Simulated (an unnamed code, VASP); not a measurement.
# One calculation of LiB4O2, two programs

```
Li B O
1.0
    -2.01768    2.01768    5.51924
     2.01768   -2.01768    5.51924
     2.01768    2.01768   -5.51924
Li B O
1 4 2
Direct
  0.00000 0.00000 0.00000
  0.50000 0.00000 0.50000
  0.00000 0.50000 0.50000
  0.17655 0.17655 0.00000
  0.82345 0.82345 0.00000
  0.28752 0.28752 0.00000
  0.71248 0.71248 0.00000
```

Alike in both runs: functional PBE; k mesh 14 × 14 × 14; occupations gaussian, width 0.1 eV; no spin polarisation.

The unnamed code relaxed the structure, and its values are those at the end. VASP's run is a single point on that final structure, the one shown.

|  | VASP | unnamed code |
| --- | --- | --- |
| version | VASP 6.6.1 | unnamed code |
| potentials or method | VASP PAW PBE potentials, release 64 (Li_sv, B, O) | scalar-relativistic, plane waves, PAW |
| plane-wave cutoff (eV) | 520 | 420 |
| valence electrons in the cell | 27 | 27 |

|  | VASP | unnamed code | unnamed code less VASP |
| --- | --- | --- | --- |
| gap on the k mesh at the Fermi level (eV) | none | none | - |
| rms of the force components (eV/Å) | 0.034 | 0.001 | -0.0336 |

A gap of «none» marks a metal or a gap that the smearing closes.

Noted on VASP's run: the cutoff is under 1.25 times that of the potentials, so the pressure is a little rough.

Cost of the runs:

|  | unnamed code | VASP |
| --- | --- | --- |
| wall time | 65 s | not given |
| run on | 1 thread | 1 core |
| processor | Intel Xeon 6975P-C (Granite Rapids) | Intel Xeon 6975P-C (Granite Rapids) |
| launch command | `dft run input.yaml --threads 1 --pin off --max-ram 2560MiB --backend cpu --events-out ev --progress --plain --runs-dir out` | `mpirun -np 1 vasp_std > vasp.out` |

Each run was timed once on a host shared with other jobs, which can slow it. The unnamed code's time covers its whole relaxation, of 5 steps. The unnamed code was a development build. These times show the scale of the cost.
